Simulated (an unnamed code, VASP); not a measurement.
**SrVO3: VASP beside the unnamed code**

```xyz
5
Lattice="3.8123 0.0000 0.0000 0.0000 3.8123 0.0000 0.0000 0.0000 3.8123" Properties=species:S:1:pos:R:3 pbc="T T T"
O     1.9061    1.9061    0.0000
O     0.0000    1.9061    1.9061
O     1.9061    0.0000    1.9061
V     1.9061    1.9061    1.9061
Sr    0.0000    0.0000    0.0000
```

Alike in both runs: functional PBEsol; k mesh 5 × 5 × 5; no spin polarisation.

The unnamed code relaxed the structure, and its values are those at the end. VASP's run is a single point on that final structure, the one shown.

```csv
,VASP,unnamed code
version,VASP 6.6.1,unnamed code
potentials or method,"VASP PAW PBE potentials, release 64 (O, V_sv, Sr_sv)",PAW plane waves
plane-wave cutoff (eV),600,420
occupations,"fermi-dirac, width 0.1 eV",fermi-dirac
valence electrons in the cell,41,41
```

```csv
,VASP,unnamed code,unnamed code less VASP
gap on the k mesh at the Fermi level (eV),none,none,-
pressure (GPa),0.7,0.0,-0.70
```

VASP's potentials were made for PBE, not for PBEsol. A gap of «none» marks a metal or a gap that the smearing closes.
